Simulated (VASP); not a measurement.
**InSb3: single point with PBE**

Crystal: InSb3.

```
In Sb
1.0
     0.00000   -4.81384    0.00000
     0.00000    0.00000   -4.81384
    11.12767    0.00000    0.00000
In Sb
2 6
Direct
  0.00000 0.00000 0.32445
  0.00000 0.00000 0.75705
  0.00000 0.50000 0.10815
  0.00000 0.50000 0.54075
  0.50000 0.50000 0.32445
  0.50000 0.50000 0.75705
  0.50000 0.00000 0.10815
  0.50000 0.00000 0.54075
```

This cell differs from its parent crystal: the distance across one plane changed.

| Item | Value |
| --- | --- |
| Program | VASP 6.6.1 |
| Task | single point |
| Functional | PBE |
| Potentials or basis | VASP PAW PBE potentials, release 64 (In_d, Sb) |
| Cutoff | 520 eV |
| k mesh | 10 × 10 × 5 |
| Occupations | gaussian, width 0.15 eV |
| Spin | no spin polarisation |
| Dipole correction | no |
| Further INCAR settings | ALGO = Normal; EDIFF = 1e-06; NBANDS = 38 |

- Pressure: -2.5 GPa
- Largest force: 0.370 eV/Å
- Band gap on the k mesh: zero (bands 28 and 29 overlap by 0.83 eV)

Forces in eV/Å, atoms in the order of the input:
```
In  -0.125  0.000  0.000
In   0.370  0.000  0.000
Sb   0.013  0.000  0.000
Sb   0.199  0.000  0.000
Sb  -0.334  0.000  0.000
Sb  -0.334  0.000  0.000
Sb   0.013  0.000  0.000
Sb   0.199  0.000  0.000
```

Stress tensor (GPa, compression positive):
```
-1.98  0.00  0.00
 0.00 -2.69  0.00
 0.00  0.00 -2.69
```

Levels at points of the mesh, in eV from the Fermi level:
```csv
k point,band 25,band 26,band 27,band 28,band 29,band 30,band 31,band 32
"(0.00, 0.00, 0.00)",-1.31,-0.60,-0.52,0.23,0.23,0.52,0.61,1.63
"(0.50, 0.00, 0.00)",-1.42,-1.39,-1.13,-0.88,-0.38,-0.14,0.28,1.52
"(0.50, 0.50, 0.00)",-2.30,-1.33,-0.74,-0.46,-0.46,1.38,2.41,2.68
```

Run time: 3.6 min on 1 thread of AMD EPYC 9R45 96-Core Processor (Zen 5), with other jobs on the host, peak memory 0.62 GiB.

Caveat: the cell differs from its parent crystal (the distance across one plane changed); spin-orbit coupling is left out, which moves the levels of the heavy elements.
